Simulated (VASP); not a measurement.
Set up this calculation in VASP 6.6.1, as the native input.

```yaml
Task: single point
Functional: PBEsol
Dispersion: D4
Potentials_or_basis: VASP PAW PBE potentials, release 64 (Te, Mo_sv)
Cutoff: 400 eV
k_mesh: 12 × 12 × 1
Occupations: gaussian, width 0.04 eV
Spin: no spin polarisation
Dipole_correction: yes
Further_INCAR_settings: ALGO = Normal; EDIFF = 1e-06; NBANDS = 20; NELMDL = -8
```

The structure of Te2Mo (r_r1.a) lies in POSCAR:

```
Te2Mo
1.0
    3.4639827934      0.0000000000      0.0000000000
   -1.7319913967      2.9998970974      0.0000000000
    0.0000000000      0.0000000000     25.4600000000
Te Mo
2 1
Direct
    0.6666666667      0.3333333333      0.2952118380
    0.6666666667      0.3333333333      0.4372556843
    0.3333333333      0.6666666667      0.3663003042
```

The input as run:

INCAR

```
SYSTEM = Te2Mo
PREC = Accurate
ENCUT = 400
EDIFF = 1E-6
ISMEAR = 0
SIGMA = 0.04
LREAL = .False.
LASPH = .True.
NELM = 120
ALGO = Normal
ISIF = 2
LWAVE = .False.
LCHARG = .False.
LDIPOL = .True.
IDIPOL = 3
DIPOL = 0.5 0.5 0.366
GGA = PS
IVDW = 13
NBANDS = 20
GGA_COMPAT = .False.
NELMDL = -8
```

KPOINTS

```
regular mesh
0
Gamma
  12 12 1
  0 0 0
```

Potentials or basis: VASP PAW PBE potentials, release 64 (Te, Mo_sv).

Launch:

```console
$ cat potpaw_PBE.64/Te/POTCAR potpaw_PBE.64/Mo_sv/POTCAR > POTCAR
$ mpirun -np 1 vasp_std > vasp.out
```

It gave:

The largest force is 0.070 eV/Å, the band gap on the k mesh is 1.27 eV, direct and the dispersion energy per atom is -0.229 eV.

Caveat: the PAW data sets were made with another functional, which shifts forces and pressure a little; spin-orbit coupling is left out, which moves the levels of the heavy elements.

Wall time 91 s on 1 thread of Intel(R) Xeon(R) Platinum 8375C CPU @ 2.90GHz (Ice Lake), on a shared host, peak memory 0.32 GiB.
